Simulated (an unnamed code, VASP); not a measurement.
## Two plane-wave programs on Mn

INCAR

```
PREC = Accurate
ENCUT = 520
EDIFF = 1E-6
ISMEAR = -1
SIGMA = 0.05
LREAL = F
LASPH = T
NELM = 150
ALGO = Normal
ISIF = 2
LWAVE = F
LCHARG = T
ISPIN = 2
MAGMOM = 0.716 0.716 -0.64 -0.64
LORBIT = 11
LMAXMIX = 4
GGA = B5
ALDAX = 1.0
AGGAX = 1.0
AGGAC = 1.0
ALDAC = 0.0
LELF = T
LVHAR = T
NBANDS = 38
```

File KPOINTS:

```
regular mesh
0
Gamma
  19 19 5
```

Contents of POSCAR:

```
Mn
1.0
    2.5197019620      0.0000000000      0.0000000000
   -1.2598509810      2.1821259090      0.0000000000
    0.0000000000      0.0000000000      8.1515868228
Mn
4
Direct
    1.0000000000      1.0000000000      1.0000000000
    1.0000000000      1.0000000000      0.5000000000
    0.3333333333      0.6666666667      0.2500000000
    0.6666666667      0.3333333333      0.7500000000
```

Input for the unnamed code:

```yaml
crystal:
  lattice:
    - [2.519701962, 0.0, 0.0]
    - [-1.259850981, 2.182125909, 0.0]
    - [0.0, 0.0, 8.1515868228]
  atoms:
    - { symbol: Mn, position: [1.0, 1.0, 1.0], spin: 0.716 }
    - { symbol: Mn, position: [1.0, 1.0, 0.5], spin: 0.716 }
    - { symbol: Mn, position: [0.3333333333, 0.6666666667, 0.25], spin: -0.64 }
    - { symbol: Mn, position: [0.6666666667, 0.3333333333, 0.75], spin: -0.64 }
hamiltonian:
  xc: blyp
  pseudopotentials:
    kind: paw
    paw:
      Mn: "pseudopotentials/Mn.paw"
basis:
  ecutwfc: 420
  fft_grid_basis: typed
kpoints:
  mp_grid: { grid: [19, 19, 5], shift: [0, 0, 0] }
magnetization:
  spin_polarized: true
scf:
  occupations: { method: fermi_dirac, width: 0.05 }
```

Alike in both runs: task single point; functional BLYP; k mesh 19 × 19 × 5; occupations fermi-dirac, width 0.05 eV; collinear spin.

```csv
,VASP,unnamed code
version,VASP 6.6.1,unnamed code
potentials or method,"VASP PAW PBE potentials, release 64 (Mn_pv)","plane waves (420 eV) with PAW, scalar-relativistic"
plane-wave cutoff (eV),520,420
valence electrons in the cell,52,60
```

```tsv
	VASP	unnamed code	unnamed code less VASP
net moment per atom (μB)	0.04	0.04	+0.002
size of the moment on the site where the two differ most (μB)	0.72	0.67	-0.048
```

VASP's potentials were made for PBE, not for BLYP. Site moments also hang on the region over which each program counts them. With one functional, cell and mesh, what is left measures potentials, basis and numerics. VASP's potentials hold 52 valence electrons a cell and the unnamed code's 60, so a difference there can come from the potentials and not from the codes.

Time and hardware:

|  | unnamed code | VASP |
| --- | --- | --- |
| wall time | 24 s | not given |
| run on | 2 threads | 1 core |
| processor | Intel Xeon Platinum 8375C (Ice Lake) | Intel Xeon Platinum 8259CL (Skylake/Cascade Lake) |
| launch command | `dft run input.yaml --threads 2 --pin off --max-ram 5120MiB --backend cpu --events-out ev --progress --plain --runs-dir out` | `mpirun -np 1 vasp_std > vasp.out` |

Each run was timed once on a shared host, so it is rough. A run may also have computed things that aren't shown. The unnamed code was a development build.
